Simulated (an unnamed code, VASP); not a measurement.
## ScSiS3: VASP beside the unnamed code

INCAR

```
  PREC = Accurate
  ENCUT = 600
  EDIFF = 1E-6
  ISMEAR = 0
  SIGMA = 0.1
  LREAL = False
  LASPH = True
  NELM = 60
  ALGO = Normal
  ISIF = 3
  LWAVE = False
  LCHARG = False
  GGA = PE
  IBRION = 2
  NSW = 90
  EDIFFG = -0.04
```

Contents of KPOINTS:

```
Automatic mesh
0
Gamma
  4 4 2
```

The input POSCAR:

```
ScSiS3
1.0
    3.8870871600      0.0000000000      0.0000000000
    0.0000000000      3.8870871600      0.0000000000
    0.0000000000      0.0000000000      8.2217368700
Sc Si S
1 1 3
Direct
    0.5000000000      0.5000000000      0.5000000000
    0.0000000000      0.0000000000      0.5000000000
    0.0000000000      0.0000000000      0.0000000000
    0.5000000000      0.5000000000      0.7361531800
    0.5000000000      0.5000000000      0.2638468200
```

Input for the unnamed code:

```yaml
crystal:
  lattice:
    - [3.88708716, 0.0, 0.0]
    - [0.0, 3.88708716, 0.0]
    - [0.0, 0.0, 8.22173687]
  atoms:
    - { symbol: Sc, position: [0.5, 0.5, 0.5] }
    - { symbol: Si, position: [0.0, 0.0, 0.5] }
    - { symbol: S, position: [0.0, 0.0, 0.0] }
    - { symbol: S, position: [0.5, 0.5, 0.73615318] }
    - { symbol: S, position: [0.5, 0.5, 0.26384682] }
basis:
  ecutwfc: 420
kpoints:
  mp_grid: { grid: [4, 4, 2] }
hamiltonian:
  xc: pbe
scf:
  occupations: { method: gaussian, width: 0.1 }
  lower_state_search: "off"
output:
  forces: true
  stress: true
  eigenvalues: true
relax:
  adjacent_minimum: "off"
  f_tol: 0.04
  max_steps: 70
  cell: { stress_tol: 0.4 }
```

Alike in both runs: task relaxation of cell and atoms; functional PBE; k mesh 4 × 4 × 2; occupations gaussian, width 0.1 eV; no spin polarisation.

```csv
,VASP,unnamed code
version,VASP 6.6.1,unnamed code
potentials or method,"VASP PAW PBE potentials, release 64 (Sc_sv, Si, S), cutoff 600 eV","scalar-relativistic, plane waves, PAW"
valence electrons in the cell,33,33
```

VASP gave:

| Property | Result |
| --- | --- |
| gap on the k mesh at the Fermi level, each at its own relaxed structure (eV) | none |
| relaxed volume (Å³/atom) | 20.60 |
| relaxed cell length with the largest relative difference (Å) | 7.518 |

Which values does the unnamed code return?

gap on the k mesh at the Fermi level, each at its own relaxed structure (eV): none; relaxed volume (Å³/atom): 20.60; relaxed cell length with the largest relative difference (Å): 7.525.

A gap of «none» marks a metal or a gap that the smearing closes.

The k mesh is coarse, so the values compare programs but aren't converged. Noted on VASP's run: the volume moved by over 15 %.

Cost of the runs:

- unnamed code: 25 s of wall time on 1 thread of an Intel Xeon Platinum 8259CL (Skylake/Cascade Lake), started by `dft run input.yaml --threads 1 --pin off --max-ram 2560MiB --backend cpu --events-out ev --progress --plain --runs-dir out`.

Each time is that of a single run on a shared host, so it is rough. The unnamed code's time covers its whole relaxation, of 8 steps. The unnamed code was a development build. These times show the scale of the cost.
